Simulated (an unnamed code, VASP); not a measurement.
Two plane-wave programs on BaH4O3

POSCAR

```
BaH4O3
1.0
    3.9890300000      0.0000000000      0.0000000000
    0.0000000000      7.0069460000      0.0000000000
   -0.0892600000      0.0000000000      6.3875770000
Ba H O
2 8 6
Direct
    0.9957740000      0.2407550000      0.6557770000
    0.0042260000      0.7407550000      0.3442230000
    0.8044330000      0.1976150000      0.1273200000
    0.2065000000      0.1988000000      0.1273610000
    0.1955670000      0.6976150000      0.8726800000
    0.7935000000      0.6988000000      0.8726390000
    0.5033130000      0.4075860000      0.0092420000
    0.4966870000      0.9075860000      0.9907580000
    0.5199380000      0.5518710000      0.6042470000
    0.4800620000      0.0518710000      0.3957530000
    0.0083660000      0.1480710000      0.2093810000
    0.9916340000      0.6480710000      0.7906190000
    0.5016510000      0.2723990000      0.9686970000
    0.4983490000      0.7723990000      0.0313030000
    0.5052800000      0.4795360000      0.4735200000
    0.4947200000      0.9795360000      0.5264800000
```

INCAR.step1

```
SYSTEM = BaH4O3
PREC     = Accurate       ! precision mode
ENCUT    = 910            ! plane-wave cutoff, eV
ISMEAR   = -1             ! smearing method
SIGMA    = 0.02           ! smearing width, eV
LREAL    = Auto         
LASPH    = .TRUE.         ! aspherical terms in the spheres
NELM     = 120            ! most SCF steps
NBANDS   = 46             ! bands
GGA      = PE             ! functional
ALGO     = Normal         ! electronic algorithm
EDIFF    = 1E-5           ! SCF threshold, eV
LWAVE    = .TRUE.         ! write WAVECAR
LCHARG   = .FALSE.        ! write CHGCAR
GGA_COMPAT= .FALSE.
```

INCAR.step2

```
SYSTEM = BaH4O3
PREC     = Accurate       ! precision mode
ENCUT    = 910            ! plane-wave cutoff, eV
EDIFF    = 1E-7           ! SCF threshold, eV
ISMEAR   = -1             ! smearing method
SIGMA    = 0.02           ! smearing width, eV
LREAL    = Auto         
LASPH    = .TRUE.         ! aspherical terms in the spheres
NELM     = 120            ! most SCF steps
ALGO     = Normal         ! electronic algorithm
ISIF     = 2              ! what is computed and relaxed
LWAVE    = .FALSE.        ! write WAVECAR
LCHARG   = .FALSE.        ! write CHGCAR
METAGGA  = R2SCAN         ! meta-GGA
LMIXTAU  = .TRUE.       
LEFG     = .TRUE.       
NBANDS   = 46             ! bands
ISTART   = 1            
GGA_COMPAT= .FALSE.
```

Contents of KPOINTS:

```
regular mesh
0
G
  5 3 3
  0 0 0
```

Input for the unnamed code:

```yaml
crystal:
  lattice:
    - [3.98903, 0.0, 0.0]
    - [0.0, 7.006946, 0.0]
    - [-0.08926, 0.0, 6.387577]
  atoms:
    - { symbol: Ba, position: [0.995774, 0.240755, 0.655777] }
    - { symbol: Ba, position: [0.004226, 0.740755, 0.344223] }
    - { symbol: H, position: [0.804433, 0.197615, 0.12732] }
    - { symbol: H, position: [0.2065, 0.1988, 0.127361] }
    - { symbol: H, position: [0.195567, 0.697615, 0.87268] }
    - { symbol: H, position: [0.7935, 0.6988, 0.872639] }
    - { symbol: H, position: [0.503313, 0.407586, 0.009242] }
    - { symbol: H, position: [0.496687, 0.907586, 0.990758] }
    - { symbol: H, position: [0.519938, 0.551871, 0.604247] }
    - { symbol: H, position: [0.480062, 0.051871, 0.395753] }
    - { symbol: O, position: [0.008366, 0.148071, 0.209381] }
    - { symbol: O, position: [0.991634, 0.648071, 0.790619] }
    - { symbol: O, position: [0.501651, 0.272399, 0.968697] }
    - { symbol: O, position: [0.498349, 0.772399, 0.031303] }
    - { symbol: O, position: [0.50528, 0.479536, 0.47352] }
    - { symbol: O, position: [0.49472, 0.979536, 0.52648] }
kpoints:
  mp_grid: { grid: [5, 3, 3] }
scf:
  occupations: { method: fermi_dirac, width: 0.02 }
hamiltonian:
  xc: r2scan
  pseudopotentials: { kind: paw }
output:
  forces: true
  stress: true
  populations: true
  efg:
    quadrupole_moments_barn: { Ba: 0.236, H: 0.00285783, O: -0.02558 }
    contact_densities: true
```

Alike in both runs: task electric field gradients; functional r2SCAN; k mesh 5 × 3 × 3; occupations fermi-dirac, width 0.02 eV; no spin polarisation.

|  | VASP | unnamed code |
| --- | --- | --- |
| version | VASP 6.6.1 | unnamed code |
| potentials or method | VASP PAW PBE potentials, release 64 (Ba_sv, H_h, O_h) | plane-wave PAW, scalar-relativistic |
| plane-wave cutoff (eV) | 910 | 500 |
| valence electrons in the cell | 64 | 64 |

The unnamed code gave:

```
gap on the k mesh at the Fermi level (eV)            : 4.78
rms of the force components (eV/Å)                   : 0.329
size of Vzz on the site where it differs most (V/Å²) : 101.4
```

Task: What did VASP give for the same quantities?

Result: gap on the k mesh at the Fermi level (eV): 4.74; rms of the force components (eV/Å): 0.313; size of Vzz on the site where it differs most (V/Å²): 106.2.

VASP's potentials were made for PBE, not for r2SCAN. Atom by atom the forces differ by 0.023 eV/Å (rms over components).

Spin-orbit coupling is off throughout. Noted on VASP's run: the cutoff is under 1.25 times that of the potentials, so the pressure is a little rough.

Run times:

- unnamed code: 49 s of wall time on 1 thread of an Arm Neoverse V1, started by `dft run input.yaml --threads 1 --pin off --max-ram 2560MiB --backend cpu --events-out ev --progress --plain --runs-dir out`.

Each run was timed once on a host shared with other jobs, which can slow it. A run may also have computed things that aren't shown. The unnamed code was a development build. These times show the scale of the cost.
